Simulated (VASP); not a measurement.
# Te2Au in VASP: single point with PBE+D3(BJ)

Aim: the single point of Te2Au with PBE+D3(BJ).

Program: VASP 6.6.1. These are calculated values, not measurements. Logs are shortened: lines on timing, memory, paths and dates and some standing lists are left out, and cuts for length are marked.

## (1) The cell of the first run

The cell holds a slab with vacuum, 3 atoms: a = 4.216 Å, b = 4.216 Å, c = 22.918 Å, α = 90.00°, β = 90.00°, γ = 63.02°.

## (2) Single point, PBE+D3(BJ)

File INCAR:

```
SYSTEM = Te2Au
PREC = Accurate
ENCUT = 400
EDIFF = 1E-6
ISMEAR = 0
SIGMA = 0.05
LREAL = .False.
LASPH = .True.
NELM = 120
ALGO = Normal
ISIF = 2
LWAVE = .False.
LCHARG = .True.
LDIPOL = .True.
IDIPOL = 3
DIPOL = 0.5 0.5 0.500
GGA = PE
IVDW = 12
LELF = .True.
LVHAR = .True.
LVACPOTAV = .True.
NBANDS = 18
GGA_COMPAT = .False.
NELMDL = -8
```

File KPOINTS:

```
regular mesh
0
Gamma
  9 9 1
  0 0 0
```

File POSCAR:

```
Te2Au
1.0
    4.2161407100      0.0000000000      0.0000000000
    1.9128910900      3.7572184100      0.0000000000
    0.0000000000      0.0000000000     22.9177164575
Te Au
2 1
Direct
    0.3119507000      0.3119507000      0.4363436479
    0.6890341400      0.6890341400      0.5636563521
    0.0004924200      0.0004924200      0.5000000000
```

Potentials or basis: VASP PAW PBE potentials, release 64 (Te, Au).

Command:

```bash
$ cat potpaw_PBE.64/Te/POTCAR potpaw_PBE.64/Au/POTCAR > POTCAR
$ mpirun -np 1 vasp_std > vasp.out
```

OUTCAR:

```text
SYSTEM = Te2Au
   PREC = Accurate
   ENCUT = 400
   EDIFF = 1E-6
   ISMEAR = 0
   LREAL = .False.
   LASPH = .True.
   NELM = 120
   ISIF = 2
   GGA = PE
   IVDW = 12
   NELMDL = -8
 IVDW          = 12

 ion  position               nearest neighbor table
   1  0.312  0.312  0.436-   3 2.67   3 2.97   3 2.97
   2  0.689  0.689  0.564-   3 2.67   3 2.97   3 2.97
   3  0.000  0.000  0.500-   1 2.67   2 2.67   2 2.97   1 2.97   2 2.97   1 2.97

  LATTYP: Found a base centered orthorhombic cell.
 ALAT       =     4.4069999991
 B/A-ratio  =     1.6312684367
 C/A-ratio  =     5.2002987207

  Lattice vectors:

 A1 = (  -1.9128910900,  -3.7572184100,   0.0000000000)
 A2 = (   4.2161407100,   0.0000000000,   0.0000000000)
 A3 = (   0.0000000000,   0.0000000000,  22.9177164575)

Analysis of symmetry for initial positions (statically):
=====================================================================
 Subroutine PRICEL returns:
 Original cell was already a primitive cell.

 Routine SETGRP: Setting up the symmetry group for a
 base centered orthorhombic supercell.

 Subroutine GETGRP returns: Found  4 space group operations
 (whereof  2 operations were pure point group operations)
 out of a pool of  8 trial point group operations.

The static configuration has the point symmetry C_1h.
 The point group associated with its full space group is C_2h.

Analysis of symmetry for dynamics (positions and initial velocities):
=====================================================================
 Subroutine PRICEL returns:
 Original cell was already a primitive cell.

 Routine SETGRP: Setting up the symmetry group for a
 base centered orthorhombic supercell.

 Subroutine GETGRP returns: Found  4 space group operations
 (whereof  2 operations were pure point group operations)
 out of a pool of  8 trial point group operations.

The dynamic configuration has the point symmetry C_1h.
 The point group associated with its full space group is C_2h.

 Subroutine INISYM returns: Found  4 space group operations
 (whereof  2 operations are pure point group operations),
 and found     1 'primitive' translations

----------------------------------------------------------------------------------------

                                     Primitive cell

  volume of cell :     363.0387

  direct lattice vectors                    reciprocal lattice vectors
     4.216140710  0.000000000  0.000000000     0.237183735 -0.120755996  0.000000000
     1.912891090  3.757218410  0.000000000     0.000000000  0.266154344  0.000000000
     0.000000000  0.000000000 22.917716457     0.000000000  0.000000000  0.043634365

  length of vectors
     4.216140710  4.216140712 22.917716457     0.266154344  0.266154344  0.043634365

  position of ions in fractional coordinates (direct lattice)
     0.311950700  0.311950700  0.436343648
     0.689034140  0.689034140  0.563656352
     0.000492420  0.000492420  0.500000000

  ion indices of the primitive-cell ions
   primitive index   ion index
                 1           1
                 2           2
                 3           3

----------------------------------------------------------------------------------------

 KPOINTS: regular mesh

Automatic generation of k-mesh.
 Grid dimensions read from file:
 generate k-points for:    9    9    1

 Generating k-lattice:

  Cartesian coordinates                     Fractional coordinates (reciprocal lattice)
     0.026353748 -0.013417333  0.000000000     0.111111111  0.000000000  0.000000000
     0.000000000  0.029572705  0.000000000     0.000000000  0.111111111  0.000000000
     0.000000000  0.000000000  0.043634365     0.000000000  0.000000000  1.000000000

  Length of vectors
     0.029572705  0.029572705  0.043634365

  Shift w.r.t. Gamma in fractional coordinates (k-lattice)
     0.000000000  0.000000000  0.000000000

 Subroutine IBZKPT returns following result:
 ===========================================

 Found     25 irreducible k-points:

 Following reciprocal coordinates:
            Coordinates               Weight
  0.000000  0.000000  0.000000      1.000000
  0.111111  0.000000  0.000000      4.000000
  0.222222  0.000000  0.000000      4.000000
  0.333333  0.000000  0.000000      4.000000
  0.444444  0.000000  0.000000      4.000000
  0.111111  0.111111  0.000000      2.000000
[... 16 lines left out ...]
 -0.333333  0.333333  0.000000      2.000000
  0.444444  0.444444  0.000000      2.000000
   k-points           NKPTS =     25   k-points in BZ     NKDIM =     25   number of bands    NBANDS=     18
   number of dos      NEDOS =    301   number of ions     NIONS =      3
   total plane-waves  NPLWV = 117600
   dimension x,y,z NGX =    28 NGY =   28 NGZ =  150
   dimension x,y,z NGXF=    56 NGYF=   56 NGZF=  300
   ions per type =               2   1
   NGX,Y,Z   is equivalent  to a cutoff of  11.04, 11.04, 10.88 a.u.
   NGXF,Y,Z  is equivalent  to a cutoff of  22.08, 22.08, 21.76 a.u.
 SYSTEM =  Te2Au
   PREC   = accura    normal or accurate (medium, high low for compatibility)
   ISTART =      0    job   : 0-new  1-cont  2-samecut
   ICHARG =      2    charge: 1-file 2-atom 10-const
   ISPIN  =      1    spin polarized calculation?
   LNONCOLLINEAR =      F non collinear calculations
   LSORBIT =      F    spin-orbit coupling
   LASPH  =      T    aspherical Exc in radial PAW
   ENCUT  =  400.0 eV  29.40 Ry    5.42 a.u.   6.88  6.88 37.37*2*pi/ulx,y,z
   NELM   =    120;   NELMIN=  2; NELMDL= -8     # of ELM steps
   EDIFF  = 0.1E-05   stopping-criterion for ELM
   LREAL  =      F    real-space projection
   EDIFFG = 0.1E-04   stopping-criterion for IOM
   NSW    =      0    number of steps for IOM
   IBRION =     -1    ionic relax: 0-MD 1-quasi-New 2-CG
   NFREE  =      0    steps in history (QN), initial steepest desc. (CG)
   ISIF   =      2    stress and relaxation
   ISYM   =      2    0-nonsym 1-usesym 2-fastsym
   POTIM  = 0.5000    time-step for ionic-motion
   TEBEG  =    0.0;   TEEND  =   0.0 temperature during run
   PSTRESS=    0.0 pullay stress
   NELECT =      23.0000    total number of electrons
   NUPDOWN=      -1.0000    fix difference up-down
   EMIN   =  10.00;   EMAX   =-10.00  energy-range for DOS
   EFERMI =   0.00;   METHOD = LEGACY
   ISMEAR =     0;   SIGMA  =   0.05  broadening in eV -4-tet -1-fermi 0-gaus
   EFERMI_NEDOS =   21; number of points for ismear=-14 and -15
   IALGO  =     38    algorithm
   IMIX   =      4    mixing-type and parameters
     AMIX     =   0.40;   BMIX     =  1.00
     AMIX_MAG =   1.60;   BMIX_MAG =  1.00
  volume/ion in A,a.u.               =     121.01       816.64
  Fermi-wavevector in a.u.,A,eV,Ry     =   0.652629  1.233290  5.795059  0.425925
  Thomas-Fermi vector in A             =   1.722611
   LORBIT       =      0    0 simple, 1 ext, 2 COOP (PROOUT), +10 PAW based schemes
   GGA     = PE    functional components
   LHFCALC =     F    Hartree Fock is set to
   AEXX    =    0.0000 exact exchange contribution
   IVDW    =    12    specifies the selected vdW correction
   LEPSILON=     F    determine dielectric tensor
   LRPA    =     F    only Hartree local field effects (RPA)
 non-spin polarized calculation
 Gauss-broadening in eV      SIGMA  =   0.05
  energy-cutoff  :      400.00
  volume of cell :      363.04
 maximum number of plane-waves:      6632
   NGX = 13   NGY = 13   NGZ = 75

 dipolmoment           0.000000      0.000000     -0.000000 electrons x Angstroem

 number of electron      22.9999995 magnetization

 dipolmoment           0.000000      0.000000      0.000000 electrons x Angstroem

 Free energy of the ion-electron system (eV)
  ---------------------------------------------------
  ext. energy  EPLUGINS =         0.00000000
  ---------------------------------------------------
  free energy    TOTEN  =        -8.86916976 eV

  energy without entropy =       -8.86252088  energy(sigma->0) =       -8.86584532

 E-fermi :  -2.1351     XC(G=0):  -2.9370

 val. band max:       -2.1495081557   @ k =   0.3333   0.0000   0.0000
 cond. band min:      -2.1252250765   @ k =   0.4444   0.1111   0.0000
 fundamental gap:      0.0242830792
 Fermi energy:        -2.1351398555

 k-point     1 :       0.0000    0.0000    0.0000
  band No.  band energies     occupation
      1     -14.3377      2.00000
      2     -12.8855      2.00000
      3      -7.9167      2.00000
      4      -7.5859      2.00000
      5      -7.4226      2.00000
      6      -6.6859      2.00000
[... 10 lines left out ...]
     17       2.3850      0.00000
     18       2.7128      0.00000

 k-point     2 :       0.1111    0.0000    0.0000
  band No.  band energies     occupation
      1     -14.2487      2.00000
      2     -12.8862      2.00000
      3      -7.8844      2.00000
      4      -7.5656      2.00000
      5      -7.3686      2.00000
      6      -6.7111      2.00000
[... 10 lines left out ...]
     17       2.4331      0.00000
     18       2.8982      0.00000

 k-point     3 :       0.2222    0.0000    0.0000
  band No.  band energies     occupation
      1     -14.0005      2.00000
      2     -12.8954      2.00000
      3      -7.7987      2.00000
      4      -7.5365      2.00000
      5      -7.2036      2.00000
      6      -6.8087      2.00000
[... 10 lines left out ...]
     17       2.8936      0.00000
     18       3.4278      0.00000

 k-point     4 :       0.3333    0.0000    0.0000
  band No.  band energies     occupation
      1     -13.6569      2.00000
      2     -12.9326      2.00000
      3      -7.7429      2.00000
      4      -7.5975      2.00000
      5      -6.9707      2.00000
      6      -6.9156      2.00000
[... 10 lines left out ...]
     17       3.2889      0.00000
     18       4.0710      0.00000

 k-point     5 :       0.4444    0.0000    0.0000
  band No.  band energies     occupation
      1     -13.3398      2.00000
      2     -13.0217      2.00000
      3      -7.9456      2.00000
      4      -7.6124      2.00000
      5      -6.9596      2.00000
      6      -6.5701      2.00000
[... 10 lines left out ...]
     17       3.8449      0.00000
     18       4.3486      0.00000

 k-point     6 :       0.1111    0.1111    0.0000
  band No.  band energies     occupation
      1     -14.2293      2.00000
      2     -12.8925      2.00000
      3      -7.8655      2.00000
      4      -7.5175      2.00000
      5      -7.3383      2.00000
      6      -6.7312      2.00000
[... 10 lines left out ...]
     17       2.4443      0.00000
     18       3.0619      0.00000

 k-point     7 :       0.2222    0.1111    0.0000
  band No.  band energies     occupation
      1     -14.0429      2.00000
      2     -12.9019      2.00000
      3      -7.7835      2.00000
      4      -7.4548      2.00000
      5      -7.1969      2.00000
      6      -6.8133      2.00000
[... 10 lines left out ...]
     17       2.5314      0.00000
     18       3.2324      0.00000

 k-point     8 :       0.3333    0.1111    0.0000
  band No.  band energies     occupation
      1     -13.7343      2.00000
      2     -12.9256      2.00000
      3      -7.7083      2.00000
      4      -7.4393      2.00000
      5      -7.0244      2.00000
      6      -6.9031      2.00000
[... 10 lines left out ...]
     17       3.0702      0.00000
     18       3.8052      0.00000
[... 229 lines left out ...]
     17       4.1833      0.00000
     18       4.3301      0.00000

 k-point    20 :       0.3333    0.3333    0.0000
  band No.  band energies     occupation
      1     -13.5145      2.00000
      2     -12.9399      2.00000
      3      -7.5551      2.00000
      4      -7.3455      2.00000
      5      -7.1603      2.00000
      6      -6.8325      2.00000
[... 10 lines left out ...]
     17       3.4600      0.00000
     18       4.1049      0.00000

 k-point    21 :       0.4444    0.3333    0.0000
  band No.  band energies     occupation
      1     -13.2936      2.00000
      2     -12.9568      2.00000
      3      -7.8428      2.00000
      4      -7.2346      2.00000
      5      -7.0475      2.00000
      6      -6.8179      2.00000
[... 10 lines left out ...]
     17       3.6373      0.00000
     18       4.1663      0.00000

 k-point    22 :      -0.4444    0.3333    0.0000
  band No.  band energies     occupation
      1     -13.1115      2.00000
      2     -12.9874      2.00000
      3      -7.9004      2.00000
      4      -7.2211      2.00000
      5      -6.9531      2.00000
      6      -6.8116      2.00000
[... 10 lines left out ...]
     17       4.0552      0.00000
     18       4.5253      0.00000

 k-point    23 :      -0.3333    0.3333    0.0000
  band No.  band energies     occupation
      1     -13.0729      2.00000
      2     -13.0180      2.00000
      3      -7.6818      2.00000
      4      -7.2599      2.00000
      5      -7.1802      2.00000
      6      -6.9087      2.00000
[... 10 lines left out ...]
     17       4.3779      0.00000
     18       4.7033      0.00000

 k-point    24 :       0.4444    0.4444    0.0000
  band No.  band energies     occupation
      1     -13.1781      2.00000
      2     -12.9658      2.00000
      3      -8.1037      2.00000
      4      -7.1595      2.00000
      5      -7.0450      2.00000
      6      -6.6486      2.00000
[... 10 lines left out ...]
     17       3.9035      0.00000
     18       4.4321      0.00000

 [... further k-points ...]

------------------------ aborting loop because EDIFF is reached ----------------------------------------

 Edisp (eV)   -0.87418

 E8    (eV) :    -0.4246

  FORCE on cell =-STRESS in cart. coord.  units (eV):
  Direction    XX          YY          ZZ          XY          YZ          ZX
  --------------------------------------------------------------------------------------
  -------------------------------------------------------------------------------------
  Total      -2.34145    -3.69639    -0.54284     1.33066    -0.70648    -1.15246
  in kB     -10.33337   -16.31305    -2.39567     5.87251    -3.11788    -5.08610
  external pressure =       -9.68 kB  Pullay stress =        0.00 kB

 VOLUME and BASIS-vectors are now :
 -----------------------------------------------------------------------------
  energy-cutoff  :      400.00
  volume of cell :      363.04
      direct lattice vectors                 reciprocal lattice vectors
     4.216140710  0.000000000  0.000000000     0.237183735 -0.120755996  0.000000000
     1.912891090  3.757218410  0.000000000     0.000000000  0.266154344  0.000000000
     0.000000000  0.000000000 22.917716457     0.000000000  0.000000000  0.043634365

 POSITION                                       TOTAL-FORCE (eV/Angst)
 -----------------------------------------------------------------------------------
      1.91196      1.17207     10.00000         0.395003      0.242145      0.180703
      4.22311      2.58885     12.91772        -0.395003     -0.242145     -0.180703
      0.00302      0.00185     11.45886         0.000000      0.000000      0.000000
 -----------------------------------------------------------------------------------
    total drift:                                0.000005      0.000003      0.000001

  FREE ENERGIE OF THE ION-ELECTRON SYSTEM (eV)
  ---------------------------------------------------
  free  energy   TOTEN  =        -9.7433525807 eV

  energy  without entropy=       -9.7367037010  energy(sigma->0) =       -9.74002814

 vacuum level on the upper side and lower side of the slab         2.653         2.653
```

It took 4.3 min on 1 thread of Intel Xeon 8259CL, shared host; peak memory 0.39 GiB.

What came out:

| Quantity | Value |
| --- | --- |
| Free energy | -9.7434 eV |
| Largest force | 0.497 eV/Å |
| Band gap on the k mesh | zero (an odd number of electrons rules out a gap without spin polarisation) |
| Dispersion energy per atom | -0.291 eV |

Forces in eV/Å, atoms in the order of the input:
```
Te   0.395  0.242  0.181
Te  -0.395 -0.242 -0.181
Au   0.000  0.000  0.000
```

Caveat: spin-orbit coupling is left out, which moves the levels of the heavy elements; an odd number of electrons without spin polarisation forces a metal; a magnetic or distorted state may lie lower.

The gap in the log of VASP goes by the Fermi energy; the results here count the filled bands.